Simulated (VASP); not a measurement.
# Si3C (P4/mmm) in VASP: a series of runs

Si3C is run at these levels: PBE; tasks: relaxation of cell and atoms, single point.

Everything below comes from runs of VASP 6.6.1. Logs are shortened: lines on timing, memory, paths and dates and some standing lists are left out, and cuts for length are marked.

**1. The cell of the first run**

Symmetry: P4/mmm, No. 123, tetragonal system. The conventional cell has a = 2.743 Å, b = 2.743 Å, c = 7.760 Å, α = 90.00°, β = 90.00°, γ = 90.00°. Si (site symmetry 4/mmm) has 12 Si at 2.74 Å within 3.6 Å. Si (site symmetry 4mm) has 8 Si at 2.74 Å and 4 C at 2.74 Å within 3.6 Å. C (site symmetry 4/mmm) has 8 Si at 2.74 Å and 4 C at 2.74 Å within 3.6 Å.

**2. Relaxation of cell and atoms, PBE**

Contents of INCAR:

```
SYSTEM = Si3C
ALGO = Normal
EDIFF = 1E-6
EDIFFG = -0.04
ENCUT = 600
GGA = PE
IBRION = 2
ISIF = 3
ISMEAR = 0
LASPH = .True.
LCHARG = .False.
LREAL = .False.
LWAVE = .False.
NELM = 80
NSW = 90
PREC = Accurate
SIGMA = 0.1
```

Contents of KPOINTS:

```
k-points
0
Gamma
  6 6 2
  0 0 0
```

Contents of POSCAR:

```
Si3C
1.0
    2.7434356100      0.0000000000      0.0000000000
    0.0000000000      2.7434356100      0.0000000000
    0.0000000000      0.0000000000      7.7596076900
Si C
3 1
Direct
    0.0000000000      0.0000000000      0.0000000000
    0.5000000000      0.5000000000      0.2500000000
    0.5000000000      0.5000000000      0.7500000000
    0.0000000000      0.0000000000      0.5000000000
```

Potentials or basis: VASP PAW PBE potentials, release 64 (Si, C).

Launch:

```sh
$ cat potpaw_PBE.64/Si/POTCAR potpaw_PBE.64/C/POTCAR > POTCAR
$ mpirun -np 1 vasp_std > vasp.out
```

OUTCAR:

```text
SYSTEM = Si3C
   EDIFF = 1E-6
   EDIFFG = -0.04
   ENCUT = 600
   GGA = PE
   IBRION = 2
   ISIF = 3
   ISMEAR = 0
   LASPH = .True.
   LREAL = .False.
   NELM = 80
   NSW = 90
   PREC = Accurate

 ion  position               nearest neighbor table
   1  0.000  0.000  0.000-   2 2.74   3 2.74   2 2.74   3 2.74   2 2.74   3 2.74   2 2.74   3 2.74

   2  0.500  0.500  0.250-   1 2.74   1 2.74   1 2.74   1 2.74
   3  0.500  0.500  0.750-   1 2.74   1 2.74   1 2.74   1 2.74
   4  0.000  0.000  0.500-

  LATTYP: Found a simple tetragonal cell.
 ALAT       =     2.7434356100
 C/A-ratio  =     2.8284271232

  Lattice vectors:

 A1 = (   2.7434356100,   0.0000000000,   0.0000000000)
 A2 = (   0.0000000000,   2.7434356100,   0.0000000000)
 A3 = (   0.0000000000,   0.0000000000,   7.7596076900)

Analysis of symmetry for initial positions (statically):
=====================================================================
 Subroutine PRICEL returns:
 Original cell was already a primitive cell.

 Routine SETGRP: Setting up the symmetry group for a
 simple tetragonal supercell.

 Subroutine GETGRP returns: Found 16 space group operations
 (whereof 16 operations were pure point group operations)
 out of a pool of 16 trial point group operations.

The static configuration has the point symmetry D_4h.

Analysis of symmetry for dynamics (positions and initial velocities):
=====================================================================
 Subroutine PRICEL returns:
 Original cell was already a primitive cell.

 Routine SETGRP: Setting up the symmetry group for a
 simple tetragonal supercell.

 Subroutine GETGRP returns: Found 16 space group operations
 (whereof 16 operations were pure point group operations)
 out of a pool of 16 trial point group operations.

The dynamic configuration has the point symmetry D_4h.

 Subroutine INISYM returns: Found 16 space group operations
 (whereof 16 operations are pure point group operations),
 and found     1 'primitive' translations

----------------------------------------------------------------------------------------

                                     Primitive cell

  volume of cell :      58.4022

  direct lattice vectors                    reciprocal lattice vectors
     2.743435610  0.000000000  0.000000000     0.364506459  0.000000000  0.000000000
     0.000000000  2.743435610  0.000000000     0.000000000  0.364506459  0.000000000
     0.000000000  0.000000000  7.759607690     0.000000000  0.000000000  0.128872495

  length of vectors
     2.743435610  2.743435610  7.759607690     0.364506459  0.364506459  0.128872495

  position of ions in fractional coordinates (direct lattice)
     0.000000000  0.000000000  0.000000000
     0.500000000  0.500000000  0.250000000
     0.500000000  0.500000000  0.750000000
     0.000000000  0.000000000  0.500000000

  ion indices of the primitive-cell ions
   primitive index   ion index
                 1           1
                 2           2
                 3           3
                 4           4

----------------------------------------------------------------------------------------

 KPOINTS: k-points

Automatic generation of k-mesh.
 Grid dimensions read from file:
 generate k-points for:    6    6    2

 Generating k-lattice:

  Cartesian coordinates                     Fractional coordinates (reciprocal lattice)
     0.060751077  0.000000000  0.000000000     0.166666667  0.000000000  0.000000000
     0.000000000  0.060751077  0.000000000     0.000000000  0.166666667  0.000000000
     0.000000000  0.000000000  0.064436247     0.000000000  0.000000000  0.500000000

  Length of vectors
     0.060751077  0.060751077  0.064436247

  Shift w.r.t. Gamma in fractional coordinates (k-lattice)
     0.000000000  0.000000000  0.000000000

 Subroutine IBZKPT returns following result:
 ===========================================

 Found     20 irreducible k-points:

 Following reciprocal coordinates:
            Coordinates               Weight
  0.000000  0.000000  0.000000      1.000000
  0.166667  0.000000  0.000000      4.000000
  0.333333  0.000000  0.000000      4.000000
  0.500000  0.000000  0.000000      2.000000
  0.166667  0.166667  0.000000      4.000000
  0.333333  0.166667  0.000000      8.000000
[... 12 lines left out ...]
  0.500000  0.333333  0.500000      4.000000
  0.500000  0.500000  0.500000      1.000000
   k-points           NKPTS =     20   k-points in BZ     NKDIM =     20   number of bands    NBANDS=     12
   number of dos      NEDOS =    301   number of ions     NIONS =      4
   total plane-waves  NPLWV =  36864
   dimension x,y,z NGX =    24 NGY =   24 NGZ =   64
   dimension x,y,z NGXF=    48 NGYF=   48 NGZF=  128
   ions per type =               3   1
   NGX,Y,Z   is equivalent  to a cutoff of  14.54, 14.54, 13.71 a.u.
   NGXF,Y,Z  is equivalent  to a cutoff of  29.09, 29.09, 27.42 a.u.
 SYSTEM =  Si3C
   PREC   = accura    normal or accurate (medium, high low for compatibility)
   ISTART =      0    job   : 0-new  1-cont  2-samecut
   ICHARG =      2    charge: 1-file 2-atom 10-const
   ISPIN  =      1    spin polarized calculation?
   LNONCOLLINEAR =      F non collinear calculations
   LSORBIT =      F    spin-orbit coupling
   LASPH  =      T    aspherical Exc in radial PAW
   ENCUT  =  600.0 eV  44.10 Ry    6.64 a.u.   5.48  5.48 15.50*2*pi/ulx,y,z
   NELM   =     80;   NELMIN=  2; NELMDL= -5     # of ELM steps
   EDIFF  = 0.1E-05   stopping-criterion for ELM
   LREAL  =      F    real-space projection
   EDIFFG = -.4E-01   stopping-criterion for IOM
   NSW    =     90    number of steps for IOM
   IBRION =      2    ionic relax: 0-MD 1-quasi-New 2-CG
   NFREE  =      1    steps in history (QN), initial steepest desc. (CG)
   ISIF   =      3    stress and relaxation
   ISYM   =      2    0-nonsym 1-usesym 2-fastsym
   POTIM  = 0.5000    time-step for ionic-motion
   TEBEG  =    0.0;   TEEND  =   0.0 temperature during run
   PSTRESS=    0.0 pullay stress
   NELECT =      16.0000    total number of electrons
   NUPDOWN=      -1.0000    fix difference up-down
   EMIN   =  10.00;   EMAX   =-10.00  energy-range for DOS
   EFERMI =   0.00;   METHOD = LEGACY
   ISMEAR =     0;   SIGMA  =   0.10  broadening in eV -4-tet -1-fermi 0-gaus
   EFERMI_NEDOS =   21; number of points for ismear=-14 and -15
   IALGO  =     38    algorithm
   IMIX   =      4    mixing-type and parameters
     AMIX     =   0.40;   BMIX     =  1.00
     AMIX_MAG =   1.60;   BMIX_MAG =  1.00
  volume/ion in A,a.u.               =      14.60        98.53
  Fermi-wavevector in a.u.,A,eV,Ry     =   1.063257  2.009265 15.381606  1.130516
  Thomas-Fermi vector in A             =   2.198736
   LORBIT       =      0    0 simple, 1 ext, 2 COOP (PROOUT), +10 PAW based schemes
   GGA     = PE    functional components
   LHFCALC =     F    Hartree Fock is set to
   AEXX    =    0.0000 exact exchange contribution
   IVDW    =     0    specifies the selected vdW correction
   LEPSILON=     F    determine dielectric tensor
   LRPA    =     F    only Hartree local field effects (RPA)
 conjugate gradient relaxation of ions
 non-spin polarized calculation
 Gauss-broadening in eV      SIGMA  =   0.10
  energy-cutoff  :      600.00
  volume of cell :       58.40
 maximum number of plane-waves:      1974
 NGX is ok and might be reduce to    24

--------------------------------------- Ionic step        1  -------------------------------------------

 number of electron      15.9999999 magnetization

 Free energy of the ion-electron system (eV)
  ---------------------------------------------------
  ext. energy  EPLUGINS =         0.00000000
  ---------------------------------------------------
  free energy    TOTEN  =       -18.96290285 eV

  energy without entropy =      -18.95361609  energy(sigma->0) =      -18.95825947

------------------------ aborting loop because EDIFF is reached ----------------------------------------

  FORCE on cell =-STRESS in cart. coord.  units (eV):
  Direction    XX          YY          ZZ          XY          YZ          ZX
  --------------------------------------------------------------------------------------
  -------------------------------------------------------------------------------------
  Total       -2.5479989     -2.5479989     -6.5360382      0.0000000      0.0000000      0.0000000
  in kB      -69.9005378    -69.9005378   -179.3064275      0.0000000      0.0000000      0.0000000
  external PRESSURE =    -106.3691677 kB  Pullay stress =       0.0000000 kB
[... 23 lines left out ...]
  energy  without entropy=      -18.9536160865  energy(sigma->0) =      -18.95825947

--------------------------------------- Ionic step        2  -------------------------------------------

 number of electron      16.0000001 magnetization

 E-fermi :   9.7774     XC(G=0): -11.4006

 val. band max:        9.7645498800   @ k =   0.5000   0.5000   0.5000
 cond. band min:       9.7900695440   @ k =   0.1667   0.1667   0.5000
 fundamental gap:      0.0255196641
 Fermi energy:         9.7774247364

 k-point     1 :       0.0000    0.0000    0.0000
  band No.  band energies     occupation
      1      -5.4758      2.00000
      2      -2.9247      2.00000
      3      -2.5413      2.00000
      4       4.8357      2.00000
      5       5.5054      2.00000
      6      11.0212      0.00000
      7      11.0212      0.00000
      8      14.0116      0.00000
      9      14.0116      0.00000
     10      14.4363      0.00000
     11      14.4910      0.00000
     12      14.7630      0.00000
[... 352 lines left out ...]
  FREE ENERGIE OF THE ION-ELECTRON SYSTEM (eV)
  ---------------------------------------------------
  free  energy   TOTEN  =       -19.7646144293 eV

  energy  without entropy=      -19.7483604144  energy(sigma->0) =      -19.75648742

[... ionic steps 4 to 17 ...]

--------------------------------------- Ionic step       18  -------------------------------------------

 number of electron      16.0000001 magnetization

------------------------ aborting loop because EDIFF is reached ----------------------------------------

  FORCE on cell =-STRESS in cart. coord.  units (eV):
  Direction    XX          YY          ZZ          XY          YZ          ZX
  --------------------------------------------------------------------------------------
  -------------------------------------------------------------------------------------
  Total       -0.1714643     -0.1714643     -0.2392402      0.0000000      0.0000000     -0.0000000
  in kB       -5.8530355     -5.8530355     -8.1666064      0.0000000      0.0000000     -0.0000000
  external PRESSURE =      -6.6242258 kB  Pullay stress =       0.0000000 kB
[... 61 lines left out ...]
  energy  without entropy=      -20.8685743075  energy(sigma->0) =      -20.87566358

--------------------------------------- Ionic step       20  -------------------------------------------

 number of electron      16.0000001 magnetization

 Free energy of the ion-electron system (eV)
  ---------------------------------------------------
  ext. energy  EPLUGINS =         0.00000000
  ---------------------------------------------------
  free energy    TOTEN  =       -20.88398495 eV

  energy without entropy =      -20.87164345  energy(sigma->0) =      -20.87781420

 E-fermi :  10.8729     XC(G=0): -11.7226

 val. band max:       10.8704633119   @ k =   0.5000   0.3333   0.0000
 cond. band min:      10.9527593813   @ k =   0.3333   0.0000   0.5000
 fundamental gap:      0.0822960694
 Fermi energy:        10.8729370209

 k-point     1 :       0.0000    0.0000    0.0000
  band No.  band energies     occupation
      1      -5.4696      2.00000
      2      -1.0850      2.00000
      3      -0.4221      2.00000
      4       9.0693      2.00000
      5       9.0693      2.00000
      6       9.6389      2.00000
      7      10.6302      1.99940
      8      12.7687      0.00000
      9      14.1085      0.00000
     10      14.1085      0.00000
     11      14.1831      0.00000
     12      15.7819      0.00000
[... 314 lines left out ...]
  FREE ENERGIE OF THE ION-ELECTRON SYSTEM (eV)
  ---------------------------------------------------
  free  energy   TOTEN  =       -20.8839849535 eV

  energy  without entropy=      -20.8716434460  energy(sigma->0) =      -20.87781420

 reached required accuracy - stopping structural energy minimisation
```

Wall time 76 s (1 thread of Intel Xeon 6975P-C (Granite Rapids), shared host); peak memory 0.19 GiB.

Results:

| Property | Result |
| --- | --- |
| Free energy | -20.8840 eV |
| Relaxed volume | 11.69 Å³/atom |
| Relaxed cell | a = 2.839 Å, b = 2.839 Å, c = 5.803 Å, α = 90.00°, β = 90.00°, γ = 90.00° |
| Space group after relaxing (to 0.1 Å) | P4/mmm (No. 123) |
| Energy gained by relaxing | 480.3 meV/atom |
| Ionic steps | 20 |
| Pressure after relaxing | -0.2 GPa |
| Largest force after relaxing | 0.025 eV/Å |

Forces in eV/Å, atoms in the order of the input:
```
Si   0.000  0.000  0.000
Si   0.000  0.000 -0.025
Si   0.000  0.000  0.025
C    0.000  0.000  0.000
```

Step by step:
| step | energy change (eV) | largest force (eV/Å) | pressure (GPa) | volume (Å³) |
| --- | --- | --- | --- | --- |
| 1 | 0.0000 | 1.0343 | -10.64 | 58.40 |
| 2 | -0.6309 | 1.4561 | -3.20 | 50.54 |
| 3 | -0.8017 | 2.3113 | 12.13 | 43.68 |
| 4 | -1.0835 | 2.1003 | 13.93 | 42.21 |
| 5 | -0.9612 | 1.8549 | 41.33 | 37.82 |
| 6 | -1.1339 | 1.7707 | 20.04 | 40.95 |
| 7 | -1.2245 | 1.4376 | 23.69 | 40.08 |
| 8 | -1.2329 | 0.6298 | 30.55 | 38.96 |
| 9 | -1.6018 | 1.7651 | 18.71 | 41.69 |
| 10 | -1.6017 | 1.7827 | 18.65 | 41.71 |
| 11 | -1.8735 | 0.4503 | 5.14 | 44.52 |
| 12 | -1.9033 | 0.2482 | 0.45 | 46.13 |
| 13 | -1.9038 | 0.1671 | 0.98 | 45.94 |
| 14 | -1.9106 | 0.0367 | 0.64 | 46.18 |
| 15 | -1.9139 | 0.2092 | 0.21 | 46.44 |
| 16 | -1.9139 | 0.2305 | 0.14 | 46.48 |
| 17 | -1.9165 | 0.1926 | -0.12 | 46.61 |
| 18 | -1.9196 | 0.1012 | -0.66 | 46.94 |
| 19 | -1.9199 | 0.0643 | -0.82 | 47.05 |
| 20 | -1.9211 | 0.0249 | -0.16 | 46.76 |

Final structure:
```yaml
crystal:
  lattice:
    - [2.83861, 0.00000, 0.00000]
    - [0.00000, 2.83861, 0.00000]
    - [0.00000, 0.00000, 5.80302]
  atoms:
    - { symbol: Si, position: [0.00000, 0.00000, 0.00000] }
    - { symbol: Si, position: [0.50000, 0.50000, 0.29737] }
    - { symbol: Si, position: [0.50000, 0.50000, 0.70263] }
    - { symbol: C, position: [0.00000, 0.00000, 0.50000] }
```

Caveat: the k points lie up to 0.54 Å⁻¹ apart in the final cell; the volume moved by over 15 % at a fixed basis, so the end points are rough; the highest band is partly filled, so the run has too few bands.

[end of part 1 of 2]
